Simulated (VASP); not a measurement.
# TaMo4 (P-43m) in VASP: relaxation of cell and atoms with PBE

Aim: the relaxation of cell and atoms of TaMo4 with PBE.

Everything below comes from runs of VASP 6.6.1. Logs are shortened: lines on timing, memory, paths and dates and some standing lists are left out, and cuts for length are marked.

**1. The cell of the first run**

It takes space group P-43m (No. 215, cubic). The conventional cell has a = 4.624 Å, b = 4.624 Å, c = 4.624 Å, α = 90.00°, β = 90.00°, γ = 90.00°. Ta (site symmetry -43m) has 4 Mo at 2.47 Å within 3.3 Å. Within 3.4 Å of Mo (site symmetry 3m) lie 1 Ta at 2.47 Å and 9 Mo at 2.50 to 3.36 Å.

The cell was generated, and may not be a known phase.

**2. Relaxation of cell and atoms, PBE**

INCAR

```
SYSTEM = TaMo4
PREC = Accurate
ENCUT = 600
EDIFF = 1E-7
ISMEAR = 0
SIGMA = 0.1
LREAL = .FALSE.
LASPH = .TRUE.
NELM = 100
ALGO = Fast
ISIF = 3
LWAVE = .FALSE.
LCHARG = .FALSE.
GGA = PE
IBRION = 2
NSW = 100
EDIFFG = -0.01
```

KPOINTS

```
regular mesh
0
G
  8 8 8
  0 0 0
```

POSCAR

```
TaMo4
1.0
    4.6237660153      0.0000000000      0.0000000000
    0.0000000000      4.6237660153      0.0000000000
    0.0000000000      0.0000000000      4.6237660153
Ta Mo
1 4
Direct
    0.0000000000      0.0000000000      0.0000000000
    0.3087783194      0.3087783194      0.3087783194
    0.6912216806      0.6912216806      0.3087783194
    0.3087783194      0.6912216806      0.6912216806
    0.6912216806      0.3087783194      0.6912216806
```

Potentials or basis: VASP PAW PBE potentials, release 64 (Ta_pv, Mo_sv).

On the command line:

```console
> cat potpaw_PBE.64/Ta_pv/POTCAR potpaw_PBE.64/Mo_sv/POTCAR > POTCAR
> mpirun -np 1 vasp_std > vasp.out
```

OUTCAR:

```text
SYSTEM = TaMo4
   PREC = Accurate
   ENCUT = 600
   EDIFF = 1E-7
   ISMEAR = 0
   LREAL = .FALSE.
   LASPH = .TRUE.
   NELM = 100
   ISIF = 3
   GGA = PE
   IBRION = 2
   NSW = 100
   EDIFFG = -0.01

 ion  position               nearest neighbor table
   1  0.000  0.000  0.000-   2 2.47   3 2.47   4 2.47   5 2.47
   2  0.309  0.309  0.309-   1 2.47   3 2.50   4 2.50   5 2.50   4 3.36   5 3.36   3 3.36   4 3.36
                             3 3.36   5 3.36
   3  0.691  0.691  0.309-   1 2.47   2 2.50   4 2.50   5 2.50   2 3.36   4 3.36   2 3.36   5 3.36
                             4 3.36   5 3.36
   4  0.309  0.691  0.691-   1 2.47   2 2.50   3 2.50   5 2.50   2 3.36   5 3.36   2 3.36   3 3.36
                             3 3.36   5 3.36
   5  0.691  0.309  0.691-   1 2.47   2 2.50   3 2.50   4 2.50   2 3.36   4 3.36   2 3.36   3 3.36
                             3 3.36   4 3.36

  LATTYP: Found a simple cubic cell.
 ALAT       =     4.6237660153

  Lattice vectors:

 A1 = (   4.6237660153,   0.0000000000,   0.0000000000)
 A2 = (   0.0000000000,   4.6237660153,   0.0000000000)
 A3 = (   0.0000000000,   0.0000000000,   4.6237660153)

Analysis of symmetry for initial positions (statically):
=====================================================================
 Subroutine PRICEL returns:
 Original cell was already a primitive cell.

 Routine SETGRP: Setting up the symmetry group for a
 simple cubic supercell.

 Subroutine GETGRP returns: Found 24 space group operations
 (whereof 24 operations were pure point group operations)
 out of a pool of 48 trial point group operations.

The static configuration has the point symmetry T_d .

Analysis of symmetry for dynamics (positions and initial velocities):
=====================================================================
 Subroutine PRICEL returns:
 Original cell was already a primitive cell.

 Routine SETGRP: Setting up the symmetry group for a
 simple cubic supercell.

 Subroutine GETGRP returns: Found 24 space group operations
 (whereof 24 operations were pure point group operations)
 out of a pool of 48 trial point group operations.

The dynamic configuration has the point symmetry T_d .

 Subroutine INISYM returns: Found 24 space group operations
 (whereof 24 operations are pure point group operations),
 and found     1 'primitive' translations

----------------------------------------------------------------------------------------

                                     Primitive cell

  volume of cell :      98.8525

  direct lattice vectors                    reciprocal lattice vectors
     4.623766015  0.000000000  0.000000000     0.216273920  0.000000000  0.000000000
     0.000000000  4.623766015  0.000000000     0.000000000  0.216273920  0.000000000
     0.000000000  0.000000000  4.623766015     0.000000000  0.000000000  0.216273920

  length of vectors
     4.623766015  4.623766015  4.623766015     0.216273920  0.216273920  0.216273920

  position of ions in fractional coordinates (direct lattice)
     0.000000000  0.000000000  0.000000000
     0.308778319  0.308778319  0.308778319
     0.691221681  0.691221681  0.308778319
     0.308778319  0.691221681  0.691221681
     0.691221681  0.308778319  0.691221681

  ion indices of the primitive-cell ions
   primitive index   ion index
                 1           1
                 2           2
                 3           3
                 4           4
                 5           5

----------------------------------------------------------------------------------------

 KPOINTS: regular mesh

Automatic generation of k-mesh.
 Grid dimensions read from file:
 generate k-points for:    8    8    8

 Generating k-lattice:

  Cartesian coordinates                     Fractional coordinates (reciprocal lattice)
     0.027034240  0.000000000  0.000000000     0.125000000  0.000000000  0.000000000
     0.000000000  0.027034240  0.000000000     0.000000000  0.125000000  0.000000000
     0.000000000  0.000000000  0.027034240     0.000000000  0.000000000  0.125000000

  Length of vectors
     0.027034240  0.027034240  0.027034240

  Shift w.r.t. Gamma in fractional coordinates (k-lattice)
     0.000000000  0.000000000  0.000000000

 Subroutine IBZKPT returns following result:
 ===========================================

 Found     35 irreducible k-points:

 Following reciprocal coordinates:
            Coordinates               Weight
  0.000000  0.000000  0.000000      1.000000
  0.125000  0.000000  0.000000      6.000000
  0.250000  0.000000  0.000000      6.000000
  0.375000  0.000000  0.000000      6.000000
  0.500000  0.000000  0.000000      3.000000
  0.125000  0.125000  0.000000     12.000000
[... 16 lines left out ...]
  0.375000  0.375000  0.125000     24.000000
  0.500000  0.375000  0.125000     24.000000
 [... further k-points ...]
   k-points           NKPTS =     35   k-points in BZ     NKDIM =     35   number of bands    NBANDS=     40
   number of dos      NEDOS =    301   number of ions     NIONS =      5
   total plane-waves  NPLWV =  64000
   dimension x,y,z NGX =    40 NGY =   40 NGZ =   40
   dimension x,y,z NGXF=    80 NGYF=   80 NGZF=   80
   ions per type =               1   4
   NGX,Y,Z   is equivalent  to a cutoff of  14.38, 14.38, 14.38 a.u.
   NGXF,Y,Z  is equivalent  to a cutoff of  28.76, 28.76, 28.76 a.u.
 SYSTEM =  TaMo4
   PREC   = accura    normal or accurate (medium, high low for compatibility)
   ISTART =      0    job   : 0-new  1-cont  2-samecut
   ICHARG =      2    charge: 1-file 2-atom 10-const
   ISPIN  =      1    spin polarized calculation?
   LNONCOLLINEAR =      F non collinear calculations
   LSORBIT =      F    spin-orbit coupling
   LASPH  =      T    aspherical Exc in radial PAW
   ENCUT  =  600.0 eV  44.10 Ry    6.64 a.u.   9.23  9.23  9.23*2*pi/ulx,y,z
   NELM   =    100;   NELMIN=  2; NELMDL= -5     # of ELM steps
   EDIFF  = 0.1E-06   stopping-criterion for ELM
   LREAL  =      F    real-space projection
   EDIFFG = -.1E-01   stopping-criterion for IOM
   NSW    =    100    number of steps for IOM
   IBRION =      2    ionic relax: 0-MD 1-quasi-New 2-CG
   NFREE  =      1    steps in history (QN), initial steepest desc. (CG)
   ISIF   =      3    stress and relaxation
   ISYM   =      2    0-nonsym 1-usesym 2-fastsym
   POTIM  = 0.5000    time-step for ionic-motion
   TEBEG  =    0.0;   TEEND  =   0.0 temperature during run
   PSTRESS=    0.0 pullay stress
   NELECT =      67.0000    total number of electrons
   NUPDOWN=      -1.0000    fix difference up-down
   EMIN   =  10.00;   EMAX   =-10.00  energy-range for DOS
   EFERMI =   0.00;   METHOD = LEGACY
   ISMEAR =     0;   SIGMA  =   0.10  broadening in eV -4-tet -1-fermi 0-gaus
   EFERMI_NEDOS =   21; number of points for ismear=-14 and -15
   IALGO  =     68    algorithm
   IMIX   =      4    mixing-type and parameters
     AMIX     =   0.40;   BMIX     =  1.00
     AMIX_MAG =   1.60;   BMIX_MAG =  1.00
  volume/ion in A,a.u.               =      19.77       133.42
  Fermi-wavevector in a.u.,A,eV,Ry     =   1.438039  2.717499 28.136241  2.067955
  Thomas-Fermi vector in A             =   2.557050
   LORBIT       =      0    0 simple, 1 ext, 2 COOP (PROOUT), +10 PAW based schemes
   GGA     = PE    functional components
   LHFCALC =     F    Hartree Fock is set to
   AEXX    =    0.0000 exact exchange contribution
   IVDW    =     0    specifies the selected vdW correction
   LEPSILON=     F    determine dielectric tensor
   LRPA    =     F    only Hartree local field effects (RPA)
 conjugate gradient relaxation of ions
 non-spin polarized calculation
 RMM-DIIS sequential band-by-band and
 Gauss-broadening in eV      SIGMA  =   0.10
  energy-cutoff  :      600.00
  volume of cell :       98.85
 maximum number of plane-waves:      3362
 NGX is ok and might be reduce to    40

--------------------------------------- Ionic step        1  -------------------------------------------

 number of electron      67.0000004 magnetization

 Free energy of the ion-electron system (eV)
  ---------------------------------------------------
  ext. energy  EPLUGINS =         0.00000000
  ---------------------------------------------------
  free energy    TOTEN  =       -48.05931141 eV

  energy without entropy =      -48.00155888  energy(sigma->0) =      -48.03043515

------------------------ aborting loop because EDIFF is reached ----------------------------------------

  FORCE on cell =-STRESS in cart. coord.  units (eV):
  Direction    XX          YY          ZZ          XY          YZ          ZX
  --------------------------------------------------------------------------------------
  -------------------------------------------------------------------------------------
  Total        0.3490592      0.3490592      0.3490592      0.0000000     -0.0000000      0.0000000
  in kB        5.6574684      5.6574684      5.6574684      0.0000000     -0.0000000      0.0000000
  external PRESSURE =       5.6574684 kB  Pullay stress =       0.0000000 kB

 VOLUME and BASIS-vectors are now :
 -----------------------------------------------------------------------------
  energy-cutoff  :      600.00
  volume of cell :       98.85
      direct lattice vectors                 reciprocal lattice vectors
     4.623766015  0.000000000  0.000000000     0.216273920  0.000000000  0.000000000
     0.000000000  4.623766015  0.000000000     0.000000000  0.216273920  0.000000000
     0.000000000  0.000000000  4.623766015     0.000000000  0.000000000  0.216273920
[... 118 lines left out ...]
 POSITION                                       TOTAL-FORCE (eV/Angst)
 -----------------------------------------------------------------------------------
      0.00000      4.63018      0.00000        -0.000000      0.000000     -0.000000
      1.43300      1.43300      1.43300        -0.037429     -0.037429     -0.037429
      3.19718      3.19718      1.43300         0.037429      0.037429     -0.037429
      1.43300      3.19718      3.19718        -0.037429      0.037429      0.037429
      3.19718      1.43300      3.19718         0.037429     -0.037429      0.037429
 -----------------------------------------------------------------------------------
    total drift:                                0.000000      0.000000     -0.000000

  FREE ENERGIE OF THE ION-ELECTRON SYSTEM (eV)
  ---------------------------------------------------
  free  energy   TOTEN  =       -48.0610957627 eV

  energy  without entropy=      -48.0033730477  energy(sigma->0) =      -48.03223441

--------------------------------------- Ionic step        5  -------------------------------------------

 number of electron      67.0000002 magnetization

 Free energy of the ion-electron system (eV)
  ---------------------------------------------------
  ext. energy  EPLUGINS =         0.00000000
  ---------------------------------------------------
  free energy    TOTEN  =       -48.06135186 eV

  energy without entropy =      -48.00352686  energy(sigma->0) =      -48.03243936

 E-fermi :   8.0418     XC(G=0): -11.8612

 val. band max:        8.0377169623   @ k =   0.3750   0.3750   0.2500
 cond. band min:       8.0446262263   @ k =   0.3750   0.2500   0.2500
 fundamental gap:      0.0069092639
 Fermi energy:         8.0417623692

 k-point     1 :       0.0000    0.0000    0.0000
  band No.  band energies     occupation
      1     -52.8290      2.00000
      2     -52.5155      2.00000
      3     -52.5155      2.00000
      4     -52.5155      2.00000
      5     -27.8302      2.00000
      6     -27.2427      2.00000
[... 1021 lines left out ...]
     39       9.8070      0.00000
     40      10.3078      0.00000

 [... further k-points ...]

------------------------ aborting loop because EDIFF is reached ----------------------------------------

  FORCE on cell =-STRESS in cart. coord.  units (eV):
  Direction    XX          YY          ZZ          XY          YZ          ZX
  --------------------------------------------------------------------------------------
  -------------------------------------------------------------------------------------
  Total       -0.0011107     -0.0011107     -0.0011107      0.0000000      0.0000000      0.0000000
  in kB       -0.0179070     -0.0179070     -0.0179070      0.0000000      0.0000000      0.0000000
  external PRESSURE =      -0.0179070 kB  Pullay stress =       0.0000000 kB

 VOLUME and BASIS-vectors are now :
 -----------------------------------------------------------------------------
  energy-cutoff  :      600.00
  volume of cell :       99.37
      direct lattice vectors                 reciprocal lattice vectors
     4.631865192 -0.000000000  0.000000000     0.215895748 -0.000000000  0.000000000
     0.000000000  4.631865192  0.000000000     0.000000000  0.215895748  0.000000000
    -0.000000000 -0.000000000  4.631865192    -0.000000000 -0.000000000  0.215895748

 POSITION                                       TOTAL-FORCE (eV/Angst)
 -----------------------------------------------------------------------------------
      0.00000     -0.00000      0.00000         0.000000      0.000000      0.000000
      1.43277      1.43277      1.43277         0.000092      0.000092      0.000092
      3.19910      3.19910      1.43277        -0.000092     -0.000092      0.000092
      1.43277      3.19910      3.19910         0.000092     -0.000092     -0.000092
      3.19910      1.43277      3.19910        -0.000092      0.000092     -0.000092
 -----------------------------------------------------------------------------------
    total drift:                                0.000000      0.000000      0.000000

  FREE ENERGIE OF THE ION-ELECTRON SYSTEM (eV)
  ---------------------------------------------------
  free  energy   TOTEN  =       -48.0613518556 eV

  energy  without entropy=      -48.0035268620  energy(sigma->0) =      -48.03243936

 reached required accuracy - stopping structural energy minimisation
```

Wall time 9.6 min (1 thread of Intel Xeon Platinum 8488C (Sapphire Rapids), shared host); peak memory 0.34 GiB.

Results:

* Free energy: -48.0614 eV
* Relaxed volume: 19.87 Å³/atom
* Relaxed cell: a = 4.632 Å, b = 4.632 Å, c = 4.632 Å, α = 90.00°, β = 90.00°, γ = 90.00°
* Space group after relaxing (to 0.1 Å): P-43m (No. 215)
* Energy gained by relaxing: 0.4 meV/atom
* Ionic steps: 5
* Pressure after relaxing: 0.0 GPa
* Band gap on the k mesh: zero (an odd number of electrons rules out a gap without spin polarisation)

Step by step:
| step | energy change (eV) | largest force (eV/Å) | pressure (GPa) | volume (Å³) |
| --- | --- | --- | --- | --- |
| 1 | 0.0000 | 0.1289 | 0.57 | 98.85 |
| 2 | -0.0010 | 0.0269 | -0.64 | 99.85 |
| 3 | -0.0020 | 0.0368 | -0.15 | 99.44 |
| 4 | -0.0018 | 0.0648 | 0.26 | 99.26 |
| 5 | -0.0020 | 0.0002 | 0.00 | 99.37 |

Final structure:
```
Ta Mo
1.0
     4.63187    0.00000    0.00000
     0.00000    4.63187    0.00000
     0.00000    0.00000    4.63187
Ta Mo
1 4
Direct
  0.00000 0.00000 0.00000
  0.30933 0.30933 0.30933
  0.69067 0.69067 0.30933
  0.30933 0.69067 0.69067
  0.69067 0.30933 0.69067
```

Caveat: spin-orbit coupling is left out, which moves the levels of the heavy elements.
